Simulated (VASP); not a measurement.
# Ag3Sb2 (P4_2cm) in VASP: single point with PBE

Aim: the single point of Ag3Sb2 with PBE.

Program: VASP 6.6.1. These are calculated values, not measurements. Logs are shortened: lines on timing, memory, paths and dates and some standing lists are left out, and cuts for length are marked.

## (1) The cell of the first run

Symmetry: P4_2cm, No. 101, tetragonal system. Conventional cell: a = 6.375 Å, b = 6.375 Å, c = 6.543 Å, α = 90.00°, β = 90.00°, γ = 90.00°. Within 3.7 Å of Ag (site symmetry m) lie 4 Sb at 2.79 Å and 2 Ag at 2.92 to 2.93 Å. Ag (site symmetry 2mm) has 6 Ag at 2.92 to 3.27 Å and 4 Sb at 3.19 Å within 3.8 Å. Within 3.7 Å of Sb (site symmetry 2) lie 6 Ag at 2.79 to 3.19 Å and 2 Sb at 3.27 Å.

The cell was generated, and may not be a known phase.

## (2) Single point, PBE

Input file INCAR:

```
SYSTEM = Ag3Sb2
ALGO     = Normal         ! electronic algorithm
EDIFF    = 1E-6           ! SCF threshold, eV
ENCUT    = 520            ! plane-wave cutoff, eV
GGA      = PE             ! functional
ISIF     = 2              ! what is computed and relaxed
ISMEAR   = 0              ! smearing method
LASPH    = .True.         ! aspherical terms in the spheres
LCHARG   = .False.        ! write CHGCAR
LREAL    = .False.        ! projectors in reciprocal space
LWAVE    = .False.        ! write WAVECAR
NBANDS   = 54             ! bands
NELM     = 60             ! most SCF steps
PREC     = Accurate       ! precision mode
SIGMA    = 0.2            ! smearing width, eV
```

Input file KPOINTS:

```
k-points
0
Gamma
  3 3 3
  0 0 0
```

Input file POSCAR:

```
Ag3Sb2
1.0
    6.3746951958      0.0000000000      0.0000000000
    0.0000000000      6.3746951958      0.0000000000
    0.0000000000      0.0000000000      6.5427009009
Ag Sb
6 4
Direct
    0.7690503197      0.7690503197      0.2581542540
    0.2309496803      0.2309496803      0.2581542540
    0.2309496803      0.7690503197      0.7581542540
    0.7690503197      0.2309496803      0.7581542540
    0.5000000000      0.5000000000      0.5057662140
    0.5000000000      0.5000000000      1.0057662140
    0.0000000000      0.5000000000      0.0081783440
    0.5000000000      0.0000000000      0.5081783440
    0.0000000000      0.5000000000      0.5081783440
    0.5000000000      0.0000000000      0.0081783440
```

Potentials or basis: VASP PAW PBE potentials, release 64 (Ag, Sb).

Run with:

```
$ cat potpaw_PBE.64/Ag/POTCAR potpaw_PBE.64/Sb/POTCAR > POTCAR
$ mpirun -np 1 vasp_std > vasp.out
```

OUTCAR:

```text
SYSTEM = Ag3Sb2
   EDIFF = 1E-6
   ENCUT = 520
   GGA = PE
   ISIF = 2
   ISMEAR = 0
   LASPH = .True.
   LREAL = .False.
   NELM = 60
   PREC = Accurate

 ion  position               nearest neighbor table
   1  0.769  0.769  0.258-   7 2.79  10 2.79   9 2.79   8 2.79   5 2.92   6 2.93
   2  0.231  0.231  0.258-   7 2.79  10 2.79   9 2.79   8 2.79   5 2.92   6 2.93
   3  0.231  0.769  0.758-   8 2.79   9 2.79   7 2.79  10 2.79   6 2.92   5 2.93
   4  0.769  0.231  0.758-   8 2.79   9 2.79   7 2.79  10 2.79   6 2.92   5 2.93
   5  0.500  0.500  0.506-   1 2.92   2 2.92   3 2.93   4 2.93   8 3.19   9 3.19   8 3.19   9 3.19
                             6 3.27   6 3.27
   6  0.500  0.500  0.006-   3 2.92   4 2.92   1 2.93   2 2.93   7 3.19  10 3.19  10 3.19   7 3.19
                             5 3.27   5 3.27
   7  0.000  0.500  0.008-   1 2.79   2 2.79   3 2.79   4 2.79   6 3.19   6 3.19   9 3.27   9 3.27

   8  0.500  0.000  0.508-   3 2.79   4 2.79   1 2.79   2 2.79   5 3.19   5 3.19  10 3.27  10 3.27

   9  0.000  0.500  0.508-   3 2.79   4 2.79   1 2.79   2 2.79   5 3.19   5 3.19   7 3.27   7 3.27

  10  0.500  0.000  0.008-   1 2.79   2 2.79   3 2.79   4 2.79   6 3.19   6 3.19   8 3.27   8 3.27

  LATTYP: Found a simple tetragonal cell.
 ALAT       =     6.3746951958
 C/A-ratio  =     1.0263550962

  Lattice vectors:

 A1 = (   6.3746951958,   0.0000000000,   0.0000000000)
 A2 = (   0.0000000000,   6.3746951958,   0.0000000000)
 A3 = (   0.0000000000,   0.0000000000,   6.5427009009)

Analysis of symmetry for initial positions (statically):
=====================================================================
 Subroutine PRICEL returns:
 Original cell was already a primitive cell.

 Routine SETGRP: Setting up the symmetry group for a
 simple tetragonal supercell.

 Subroutine GETGRP returns: Found  8 space group operations
 (whereof  4 operations were pure point group operations)
 out of a pool of 16 trial point group operations.

The static configuration has the point symmetry C_2v.
 The point group associated with its full space group is C_4v.

Analysis of symmetry for dynamics (positions and initial velocities):
=====================================================================
 Subroutine PRICEL returns:
 Original cell was already a primitive cell.

 Routine SETGRP: Setting up the symmetry group for a
 simple tetragonal supercell.

 Subroutine GETGRP returns: Found  8 space group operations
 (whereof  4 operations were pure point group operations)
 out of a pool of 16 trial point group operations.

The dynamic configuration has the point symmetry C_2v.
 The point group associated with its full space group is C_4v.

 Subroutine INISYM returns: Found  8 space group operations
 (whereof  4 operations are pure point group operations),
 and found     1 'primitive' translations

----------------------------------------------------------------------------------------

                                     Primitive cell

  volume of cell :     265.8740

  direct lattice vectors                    reciprocal lattice vectors
     6.374695196  0.000000000  0.000000000     0.156870245  0.000000000  0.000000000
     0.000000000  6.374695196  0.000000000     0.000000000  0.156870245  0.000000000
     0.000000000  0.000000000  6.542700901     0.000000000  0.000000000  0.152842078

  length of vectors
     6.374695196  6.374695196  6.542700901     0.156870245  0.156870245  0.152842078

  position of ions in fractional coordinates (direct lattice)
     0.769050320  0.769050320  0.258154254
     0.230949680  0.230949680  0.258154254
     0.230949680  0.769050320  0.758154254
     0.769050320  0.230949680  0.758154254
     0.500000000  0.500000000  0.505766214
     0.500000000  0.500000000  0.005766214
     0.000000000  0.500000000  0.008178344
     0.500000000  0.000000000  0.508178344
     0.000000000  0.500000000  0.508178344
     0.500000000  0.000000000  0.008178344

  ion indices of the primitive-cell ions
   primitive index   ion index
                 1           1
                 2           2
                 3           3
                 4           4
                 5           5
                 6           6
                 7           7
                 8           8
                 9           9
                10          10

----------------------------------------------------------------------------------------

 KPOINTS: k-points

Automatic generation of k-mesh.
 Grid dimensions read from file:
 generate k-points for:    3    3    3

 Generating k-lattice:

  Cartesian coordinates                     Fractional coordinates (reciprocal lattice)
     0.052290082  0.000000000  0.000000000     0.333333333  0.000000000  0.000000000
     0.000000000  0.052290082  0.000000000     0.000000000  0.333333333  0.000000000
     0.000000000  0.000000000  0.050947359     0.000000000  0.000000000  0.333333333

  Length of vectors
     0.052290082  0.052290082  0.050947359

  Shift w.r.t. Gamma in fractional coordinates (k-lattice)
     0.000000000  0.000000000  0.000000000

 Subroutine IBZKPT returns following result:
 ===========================================

 Found      6 irreducible k-points:

 Following reciprocal coordinates:
            Coordinates               Weight
  0.000000  0.000000  0.000000      1.000000
  0.333333  0.000000  0.000000      4.000000
  0.333333  0.333333  0.000000      4.000000
  0.000000  0.000000  0.333333      2.000000
  0.333333  0.000000  0.333333      8.000000
  0.333333  0.333333  0.333333      8.000000
   k-points           NKPTS =      6   k-points in BZ     NKDIM =      6   number of bands    NBANDS=     54
   number of dos      NEDOS =    301   number of ions     NIONS =     10
   total plane-waves  NPLWV = 115200
   dimension x,y,z NGX =    48 NGY =   48 NGZ =   50
   dimension x,y,z NGXF=    96 NGYF=   96 NGZF=  100
   ions per type =               6   4
   NGX,Y,Z   is equivalent  to a cutoff of  12.52, 12.52, 12.70 a.u.
   NGXF,Y,Z  is equivalent  to a cutoff of  25.04, 25.04, 25.41 a.u.
 SYSTEM =  Ag3Sb2
   PREC   = accura    normal or accurate (medium, high low for compatibility)
   ISTART =      0    job   : 0-new  1-cont  2-samecut
   ICHARG =      2    charge: 1-file 2-atom 10-const
   ISPIN  =      1    spin polarized calculation?
   LNONCOLLINEAR =      F non collinear calculations
   LSORBIT =      F    spin-orbit coupling
   LASPH  =      T    aspherical Exc in radial PAW
   ENCUT  =  520.0 eV  38.22 Ry    6.18 a.u.  11.85 11.85 12.17*2*pi/ulx,y,z
   NELM   =     60;   NELMIN=  2; NELMDL= -5     # of ELM steps
   EDIFF  = 0.1E-05   stopping-criterion for ELM
   LREAL  =      F    real-space projection
   EDIFFG = 0.1E-04   stopping-criterion for IOM
   NSW    =      0    number of steps for IOM
   IBRION =     -1    ionic relax: 0-MD 1-quasi-New 2-CG
   NFREE  =      0    steps in history (QN), initial steepest desc. (CG)
   ISIF   =      2    stress and relaxation
   ISYM   =      2    0-nonsym 1-usesym 2-fastsym
   POTIM  = 0.5000    time-step for ionic-motion
   TEBEG  =    0.0;   TEEND  =   0.0 temperature during run
   PSTRESS=    0.0 pullay stress
   NELECT =      86.0000    total number of electrons
   NUPDOWN=      -1.0000    fix difference up-down
   EMIN   =  10.00;   EMAX   =-10.00  energy-range for DOS
   EFERMI =   0.00;   METHOD = LEGACY
   ISMEAR =     0;   SIGMA  =   0.20  broadening in eV -4-tet -1-fermi 0-gaus
   EFERMI_NEDOS =   21; number of points for ismear=-14 and -15
   IALGO  =     38    algorithm
   IMIX   =      4    mixing-type and parameters
     AMIX     =   0.40;   BMIX     =  1.00
     AMIX_MAG =   1.60;   BMIX_MAG =  1.00
  volume/ion in A,a.u.               =      26.59       179.42
  Fermi-wavevector in a.u.,A,eV,Ry     =   1.123783  2.123641 17.182628  1.262888
  Thomas-Fermi vector in A             =   2.260451
   LORBIT       =      0    0 simple, 1 ext, 2 COOP (PROOUT), +10 PAW based schemes
   GGA     = PE    functional components
   LHFCALC =     F    Hartree Fock is set to
   AEXX    =    0.0000 exact exchange contribution
   IVDW    =     0    specifies the selected vdW correction
   LEPSILON=     F    determine dielectric tensor
   LRPA    =     F    only Hartree local field effects (RPA)
 non-spin polarized calculation
 Gauss-broadening in eV      SIGMA  =   0.20
  energy-cutoff  :      520.00
  volume of cell :      265.87
 maximum number of plane-waves:      7177
 NGX is ok and might be reduce to    48

 number of electron      85.9999993 magnetization

 Free energy of the ion-electron system (eV)
  ---------------------------------------------------
  ext. energy  EPLUGINS =         0.00000000
  ---------------------------------------------------
  free energy    TOTEN  =       -31.57954946 eV

  energy without entropy =      -31.50522121  energy(sigma->0) =      -31.54238533

 E-fermi :   6.0571     XC(G=0):  -9.7091

 val. band max:        5.9655173855   @ k =   0.0000   0.0000   0.3333
 cond. band min:       6.0698702344   @ k =   0.3333   0.3333   0.0000
 fundamental gap:      0.1043528489
 Fermi energy:         6.0570555767

 k-point     1 :       0.0000    0.0000    0.0000
  band No.  band energies     occupation
      1      -5.2096      2.00000
      2      -4.2337      2.00000
      3      -3.0261      2.00000
      4      -2.7768      2.00000
      5      -0.6076      2.00000
      6       0.2143      2.00000
[... 46 lines left out ...]
     53      10.4784      0.00000
     54      10.6676      0.00000

 k-point     2 :       0.3333    0.0000    0.0000
  band No.  band energies     occupation
      1      -4.9836      2.00000
      2      -4.4920      2.00000
      3      -2.9446      2.00000
      4      -2.7916      2.00000
      5      -0.3852      2.00000
      6       0.1834      2.00000
[... 46 lines left out ...]
     53      10.1188      0.00000
     54      10.2931      0.00000

 k-point     3 :       0.3333    0.3333    0.0000
  band No.  band energies     occupation
      1      -4.8349      2.00000
      2      -4.5833      2.00000
      3      -2.8644      2.00000
      4      -2.7967      2.00000
      5      -0.2301      2.00000
      6       0.0933      2.00000
[... 46 lines left out ...]
     53      10.0150      0.00000
     54      10.1203      0.00000

 k-point     4 :       0.0000    0.0000    0.3333
  band No.  band energies     occupation
      1      -4.8357      2.00000
      2      -3.9903      2.00000
      3      -3.7817      2.00000
      4      -3.4001      2.00000
      5       0.2423      2.00000
      6       0.2676      2.00000
[... 46 lines left out ...]
     53      10.2605      0.00000
     54      10.3238      0.00000

 k-point     5 :       0.3333    0.0000    0.3333
  band No.  band energies     occupation
      1      -4.6308      2.00000
      2      -4.2010      2.00000
      3      -3.6605      2.00000
      4      -3.4539      2.00000
      5       0.0973      2.00000
      6       0.1850      2.00000
[... 46 lines left out ...]
     53      10.4389      0.00000
     54      10.7675      0.00000

 k-point     6 :       0.3333    0.3333    0.3333
  band No.  band energies     occupation
      1      -4.5163      2.00000
      2      -4.3065      2.00000
      3      -3.5293      2.00000
      4      -3.4114      2.00000
      5       0.1139      2.00000
      6       0.1343      2.00000
[... 46 lines left out ...]
     53      10.3223      0.00000
     54      10.3726      0.00000

------------------------ aborting loop because EDIFF is reached ----------------------------------------

  FORCE on cell =-STRESS in cart. coord.  units (eV):
  Direction    XX          YY          ZZ          XY          YZ          ZX
  --------------------------------------------------------------------------------------
  -------------------------------------------------------------------------------------
  Total       -0.4145829     -0.4145829      0.0426108      0.0000000      0.0000000      0.0000000
  in kB       -2.4983082     -2.4983082      0.2567758      0.0000000      0.0000000      0.0000000
  external PRESSURE =      -1.5799469 kB  Pullay stress =       0.0000000 kB

 VOLUME and BASIS-vectors are now :
 -----------------------------------------------------------------------------
  energy-cutoff  :      520.00
  volume of cell :      265.87
      direct lattice vectors                 reciprocal lattice vectors
     6.374695196  0.000000000  0.000000000     0.156870245  0.000000000  0.000000000
     0.000000000  6.374695196  0.000000000     0.000000000  0.156870245  0.000000000
     0.000000000  0.000000000  6.542700901     0.000000000  0.000000000  0.152842078

 POSITION                                       TOTAL-FORCE (eV/Angst)
 -----------------------------------------------------------------------------------
      4.90246      4.90246      1.68903        -0.015903     -0.015903     -0.010395
      1.47223      1.47223      1.68903         0.015903      0.015903     -0.010395
      1.47223      4.90246      4.96038         0.015903     -0.015903     -0.010395
      4.90246      1.47223      4.96038        -0.015903      0.015903     -0.010395
      3.18735      3.18735      3.30908         0.000000     -0.000000      0.026753
      3.18735      3.18735      0.03773         0.000000     -0.000000      0.026753
      0.00000      3.18735      0.05351         0.000000     -0.000000     -0.002981
      3.18735      0.00000      3.32486         0.000000     -0.000000     -0.002981
      0.00000      3.18735      3.32486         0.000000     -0.000000     -0.002981
      3.18735      0.00000      0.05351         0.000000     -0.000000     -0.002981
 -----------------------------------------------------------------------------------
    total drift:                                0.000000     -0.000000      0.001063

  FREE ENERGIE OF THE ION-ELECTRON SYSTEM (eV)
  ---------------------------------------------------
  free  energy   TOTEN  =       -31.5795494577 eV

  energy  without entropy=      -31.5052212077  energy(sigma->0) =      -31.54238533
```

Run time: 54 s. Hardware: 1 thread of AMD EPYC 9R45 (Zen 5), shared host; peak memory 0.32 GiB.

Results:

```yaml
Free_energy: -31.5795 eV
Pressure: -0.2 GPa
Largest_force: 0.027 eV/Å
Band_gap_on_the_k_mesh: zero (bands 43 and 44 overlap by 0.89 eV)
```

Forces on the atoms (eV/Å):
```
Ag  -0.016 -0.016 -0.010
Ag   0.016  0.016 -0.010
Ag   0.016 -0.016 -0.010
Ag  -0.016  0.016 -0.010
Ag   0.000  0.000  0.027
Ag   0.000  0.000  0.027
Sb   0.000  0.000 -0.003
Sb   0.000  0.000 -0.003
Sb   0.000  0.000 -0.003
Sb   0.000  0.000 -0.003
```

Levels at points of the mesh, in eV from the Fermi level:
| k point | band 39 | band 40 | band 41 | band 42 | band 43 | band 44 | band 45 | band 46 |
| --- | --- | --- | --- | --- | --- | --- | --- | --- |
| (0.00, 0.00, 0.00) | -2.09 | -2.09 | -2.00 | -2.00 | -1.76 | 0.63 | 1.47 | 1.47 |

Caveat: spin-orbit coupling is left out, which moves the levels of the heavy elements.

The gap in the log of VASP goes by the Fermi energy; the results here count the filled bands.